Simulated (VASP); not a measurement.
A run of VASP 6.6.1:

The input INCAR:

```
SYSTEM = TiO2
PREC     = Accurate       ! precision mode
ENCUT    = 520            ! plane-wave cutoff, eV
EDIFF    = 1E-6           ! SCF threshold, eV
ISMEAR   = 0              ! smearing method
SIGMA    = 0.05           ! smearing width, eV
LREAL    = Auto         
LASPH    = .True.         ! aspherical terms in the spheres
NELM     = 60             ! most SCF steps
ALGO     = Normal         ! electronic algorithm
ISIF     = 2              ! what is computed and relaxed
LWAVE    = .False.        ! write WAVECAR
LCHARG   = .False.        ! write CHGCAR
LDIPOL   = .True.       
IDIPOL   = 3            
DIPOL    = 0.5 0.5 0.500
GGA      = PS             ! functional
NBANDS   = 127            ! bands
KPAR     = 4
```

File KPOINTS:

```
Automatic mesh
0
Gamma
  6 6 1
  0 0 0
```

The input POSCAR:

```
TiO2
1.0
    5.3325313025      0.0000000000      0.0000000000
   -2.6662656512      4.7731676704      0.0000000000
    0.0000000000      0.0000000000     25.6650626049
Ti O
9 18
Direct
    0.5000000000      0.0000000000      0.2922260551
    0.0000000000      0.5000000000      0.3441695414
    0.0000000000      0.0000000000      0.3961130276
    0.5000000000      0.5000000000      0.4480565138
    0.5000000000      0.0000000000      0.5000000000
    0.0000000000      0.5000000000      0.5519434862
    0.0000000000      0.0000000000      0.6038869724
    0.5000000000      0.5000000000      0.6558304586
    0.5000000000      0.0000000000      0.7077739449
    0.2923803331      0.5847606662      0.2922260551
    0.7076196669      0.4152393338      0.2922260551
    0.7923803331      0.0847606662      0.3441695414
    0.2076196669      0.9152393338      0.3441695414
    0.7923803331      0.5847606662      0.3961130276
    0.2076196669      0.4152393338      0.3961130276
    0.2923803331      0.0847606662      0.4480565138
    0.7076196669      0.9152393338      0.4480565138
    0.2923803331      0.5847606662      0.5000000000
    0.7076196669      0.4152393338      0.5000000000
    0.7923803331      0.0847606662      0.5519434862
    0.2076196669      0.9152393338      0.5519434862
    0.7923803331      0.5847606662      0.6038869724
    0.2076196669      0.4152393338      0.6038869724
    0.2923803331      0.0847606662      0.6558304586
    0.7076196669      0.9152393338      0.6558304586
    0.2923803331      0.5847606662      0.7077739449
    0.7076196669      0.4152393338      0.7077739449
```

Potentials or basis: VASP PAW PBE potentials, release 64 (Ti_sv, O).

The run is started by

```sh
$ cat potpaw_PBE.64/Ti_sv/POTCAR potpaw_PBE.64/O/POTCAR > POTCAR
$ mpirun -np 4 vasp_std > vasp.out
```

Hardware: 4 MPI ranks on Oxide Virtual Turin-like Processor (shared host).

Q: How long does it take, and how much memory?

A: It took 22 min on 4 MPI ranks on Oxide Virtual Turin-like Processor, on a shared host, peak memory 1.1 GiB a rank. Counts: scf iterations 31, k points 13.
